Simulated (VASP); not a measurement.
# BAu12F3 in VASP: single point with PBE+D3(BJ)

Aim: the single point of BAu12F3 with PBE+D3(BJ).

Program: VASP 6.6.1. These are calculated values, not measurements. Logs are shortened: lines on timing, memory, paths and dates and some standing lists are left out, and cuts for length are marked.

## Step 1: The cell of the first run

The cell holds a slab with vacuum, 16 atoms: a = 5.803 Å, b = 5.803 Å, c = 22.738 Å, α = 90.00°, β = 90.00°, γ = 120.00°.

## Step 2: Single point, PBE+D3(BJ)

INCAR reads:

```
PREC     = Accurate       # precision mode
ENCUT    = 520            # plane-wave cutoff, eV
EDIFF    = 1E-6           # SCF threshold, eV
ISMEAR   = 0              # smearing method
SIGMA    = 0.1            # smearing width, eV
LREAL    = False          # projectors in reciprocal space
LASPH    = True           # aspherical terms in the spheres
NELM     = 120            # most SCF steps
ALGO     = Normal         # electronic algorithm
ISIF     = 2              # what is computed and relaxed
LWAVE    = False          # write WAVECAR
LCHARG   = False          # write CHGCAR
LDIPOL   = True         
IDIPOL   = 3            
DIPOL    = 0.5 0.5 0.527
GGA      = PE             # functional
IVDW     = 12             # dispersion correction
NBANDS   = 92             # bands
GGA_COMPAT= False        
NELMDL   = -8
```

KPOINTS reads:

```
Automatic mesh
0
Gamma
  4 4 1
```

POSCAR reads:

```
BAu12F3
1.0
    5.8027911561      0.0000000000      0.0000000000
   -2.9013955780      5.0253645540      0.0000000000
    0.0000000000      0.0000000000     22.7379591388
Au B F
12 1 3
Direct
    0.3333333333      0.1666666667      0.3518345666
    0.3333333333      0.6666666667      0.3518345666
    0.8333333333      0.1666666667      0.3518345666
    0.8333333333      0.6666666667      0.3518345666
    0.6666438233      0.3333190322      0.4617012395
    0.6666752089      0.8333561767      0.4617012395
    0.1666666667      0.3333333333      0.4614575930
    0.1666809678      0.8333247911      0.4617012395
   -0.0000701270      0.4997955030      0.5712927021
    0.0002044970      0.0001343700      0.5712927021
    0.4998656300      0.5000701270      0.5712927021
    0.5000000000      0.0000000000      0.5718368917
    0.1666666667      0.3333333333      0.7211254782
   -0.0466139572      0.0924324357      0.7215752885
    0.1390463930      0.5466139572      0.7215752885
    0.4075675643      0.3609536070      0.7215752885
```

Potentials or basis: VASP PAW PBE potentials, release 64 (Au, B, F).

Started as:

```console
$ cat potpaw_PBE.64/Au/POTCAR potpaw_PBE.64/B/POTCAR potpaw_PBE.64/F/POTCAR > POTCAR
$ mpirun -np 1 vasp_std > vasp.out
```

OUTCAR:

```text
PREC = Accurate
   ENCUT = 520
   EDIFF = 1E-6
   ISMEAR = 0
   LREAL = False
   LASPH = True
   NELM = 120
   ISIF = 2
   GGA = PE
   IVDW = 12
   NELMDL = -8
 IVDW          = 12

 ion  position               nearest neighbor table
   1  0.333  0.167  0.352-   2 2.90   2 2.90   4 2.90   4 2.90   3 2.90   3 2.90   7 3.00   5 3.01
                             8 3.01
   2  0.333  0.667  0.352-   1 2.90   1 2.90   3 2.90   3 2.90   4 2.90   4 2.90   7 3.00   8 3.01
                             6 3.01
   3  0.833  0.167  0.352-   4 2.90   4 2.90   2 2.90   2 2.90   1 2.90   1 2.90   7 3.00   6 3.01
                             5 3.01
   4  0.833  0.667  0.352-   3 2.90   3 2.90   1 2.90   1 2.90   2 2.90   2 2.90   6 3.01   5 3.01
                             8 3.01
   5  0.667  0.333  0.462-   6 2.90   8 2.90   7 2.90   7 2.90   6 2.90   8 2.90   9 3.00  11 3.00
                             1 3.01   3 3.01   4 3.01  12 3.01
   6  0.667  0.833  0.462-   5 2.90   8 2.90   7 2.90   7 2.90   5 2.90   8 2.90  11 3.00  10 3.00
                             3 3.01   2 3.01   4 3.01  12 3.01
   7  0.167  0.333  0.461-   5 2.90   6 2.90   8 2.90   8 2.90   6 2.90   5 2.90   1 3.00   2 3.00
                             3 3.00  10 3.01  11 3.01   9 3.01
   8  0.167  0.833  0.462-   5 2.90   6 2.90   7 2.90   7 2.90   5 2.90   6 2.90  10 3.00   9 3.00
                             2 3.01   1 3.01   4 3.01  12 3.01
   9  1.000  0.500  0.571-  10 2.90  11 2.90  12 2.90  12 2.90  10 2.90  11 2.90   5 3.00   8 3.00
                             7 3.01
  10  0.000  0.000  0.571-   9 2.90  11 2.90  12 2.90  12 2.90   9 2.90  11 2.90   8 3.00   6 3.00
                             7 3.01
  11  0.500  0.500  0.571-  10 2.90   9 2.90  12 2.90  12 2.90  10 2.90   9 2.90   6 3.00   5 3.00
                             7 3.01
  12  0.500  0.000  0.572-  11 2.90   9 2.90  10 2.90  11 2.90   9 2.90  10 2.90   5 3.01   6 3.01
                             8 3.01
  13  0.167  0.333  0.721-  15 1.33  14 1.33  16 1.33
  14  0.953  0.092  0.722-  13 1.33
  15  0.139  0.547  0.722-  13 1.33
  16  0.408  0.361  0.722-  13 1.33

  LATTYP: Found a hexagonal cell.
 ALAT       =     5.8027911561
 C/A-ratio  =     3.9184520909

  Lattice vectors:

 A1 = (   5.8027911561,   0.0000000000,   0.0000000000)
 A2 = (  -2.9013955780,   5.0253645540,   0.0000000000)
 A3 = (   0.0000000000,   0.0000000000,  22.7379591388)

Analysis of symmetry for initial positions (statically):
=====================================================================
 Subroutine PRICEL returns:
 Original cell was already a primitive cell.

 Routine SETGRP: Setting up the symmetry group for a
 hexagonal supercell.

 Subroutine GETGRP returns: Found  3 space group operations
 (whereof  1 operations were pure point group operations)
 out of a pool of 24 trial point group operations.

The static configuration has the point symmetry C_1 .
 The point group associated with its full space group is C_3 .

[... 141 lines left out ...]
  volume/ion in A,a.u.               =      41.44       279.66
  Fermi-wavevector in a.u.,A,eV,Ry     =   1.010643  1.909838 13.896976  1.021399
  Thomas-Fermi vector in A             =   2.143644
   LORBIT       =      0    0 simple, 1 ext, 2 COOP (PROOUT), +10 PAW based schemes
   GGA     = PE    functional components
   LHFCALC =     F    Hartree Fock is set to
   AEXX    =    0.0000 exact exchange contribution
   IVDW    =    12    specifies the selected vdW correction
   LEPSILON=     F    determine dielectric tensor
   LRPA    =     F    only Hartree local field effects (RPA)
 non-spin polarized calculation
 Gauss-broadening in eV      SIGMA  =   0.10
  energy-cutoff  :      520.00
  volume of cell :      663.06
 maximum number of plane-waves:     17941
 NGX is ok and might be reduce to    48
   NGX = 21   NGY = 21   NGZ = 85

 dipolmoment           0.000000      0.000000      0.000112 electrons x Angstroem

 number of electron     156.0000021 magnetization

 dipolmoment           0.000000      0.000000     -0.012323 electrons x Angstroem

 Free energy of the ion-electron system (eV)
  ---------------------------------------------------
  ext. energy  EPLUGINS =         0.00000000
  ---------------------------------------------------
  free energy    TOTEN  =       -59.39781444 eV

  energy without entropy =      -59.35770561  energy(sigma->0) =      -59.37776003

 E-fermi :  -0.3334     XC(G=0):  -5.4609

 val. band max:       -0.5320954750   @ k =   0.5000   0.0000   0.0000
 cond. band min:      -0.2700860670   @ k =   0.5000   0.0000   0.0000
 fundamental gap:      0.2620094080
 Fermi energy:        -0.3334286817

 k-point     1 :       0.0000    0.0000    0.0000
  band No.  band energies     occupation
      1     -26.8610      2.00000
      2     -25.8773      2.00000
      3     -25.8773      2.00000
      4      -9.7437      2.00000
      5      -9.0242      2.00000
      6      -8.7384      2.00000
[... 361 lines left out ...]
     89       4.5736      0.00000
     90       4.9104      0.00000
 [bands above 90 left out]

------------------------ aborting loop because EDIFF is reached ----------------------------------------

 vacuum level on the upper side and lower side of the slab       (xc-potential included)        -0.148        -0.101

 Edisp (eV)   -5.49089

 E8    (eV) :    -2.5281

  FORCE on cell =-STRESS in cart. coord.  units (eV):
  Direction    XX          YY          ZZ          XY          YZ          ZX
  --------------------------------------------------------------------------------------
  -------------------------------------------------------------------------------------
  Total     -16.95553   -16.95553    -0.55844     0.00000    -0.00000     0.00000
  in kB     -40.97000   -40.97000    -1.34937     0.00000    -0.00000     0.00000
  external pressure =      -27.76 kB  Pullay stress =        0.00 kB

 VOLUME and BASIS-vectors are now :
 -----------------------------------------------------------------------------
  energy-cutoff  :      520.00
  volume of cell :      663.06
      direct lattice vectors                 reciprocal lattice vectors
     5.802791156  0.000000000  0.000000000     0.172330862  0.099495269  0.000000000
    -2.901395578  5.025364554  0.000000000     0.000000000  0.198990539  0.000000000
     0.000000000  0.000000000 22.737959139     0.000000000  0.000000000  0.043979321

 POSITION                                       TOTAL-FORCE (eV/Angst)
 -----------------------------------------------------------------------------------
      1.45070      0.83756      8.00000         0.002615     -0.001382      0.008463
     -0.00000      3.35024      8.00000        -0.000111      0.002956      0.008463
      4.35209      0.83756      8.00000        -0.002504     -0.001574      0.008463
      2.90140      3.35024      8.00000         0.000000      0.000000      0.013012
      2.90130      1.67505     10.49814         0.000037     -0.000766     -0.000626
      1.45068      4.18792     10.49814        -0.000682      0.000351     -0.000626
[... 8 lines left out ...]
     -0.77909      2.74693     16.40715        -0.130385      0.184091      0.008814
      1.31776      1.81392     16.40715         0.224620      0.020871      0.008814
 -----------------------------------------------------------------------------------
    total drift:                                0.000001     -0.000002      0.003559

  FREE ENERGIE OF THE ION-ELECTRON SYSTEM (eV)
  ---------------------------------------------------
  free  energy   TOTEN  =       -64.8887022700 eV

  energy  without entropy=      -64.8485934349  energy(sigma->0) =      -64.86864785

 vacuum level on the upper side and lower side of the slab         4.739         4.800
```

It took 26 min on 1 thread of Intel Xeon 8259CL, shared host; peak memory 0.89 GiB.

What came out:

| Item | Value |
| --- | --- |
| Free energy | -64.8887 eV |
| Largest force | 0.226 eV/Å |
| Band gap on the k mesh | zero (bands 78 and 79 overlap by 0.73 eV) |
| Dispersion energy per atom | -0.343 eV |

Forces on the atoms (eV/Å):
```
Au   0.003 -0.001  0.008
Au   0.000  0.003  0.008
Au  -0.003 -0.002  0.008
Au   0.000  0.000  0.013
Au   0.000 -0.001 -0.001
Au  -0.001  0.000 -0.001
Au   0.000  0.000  0.005
Au   0.001  0.000 -0.001
Au  -0.002  0.001 -0.010
Au   0.000 -0.003 -0.010
Au   0.002  0.001 -0.010
Au   0.000  0.000 -0.008
B    0.000  0.000 -0.031
F   -0.094 -0.205  0.009
F   -0.130  0.184  0.009
F    0.225  0.021  0.009
```

Caveat: spin-orbit coupling is left out, which moves the levels of the heavy elements.
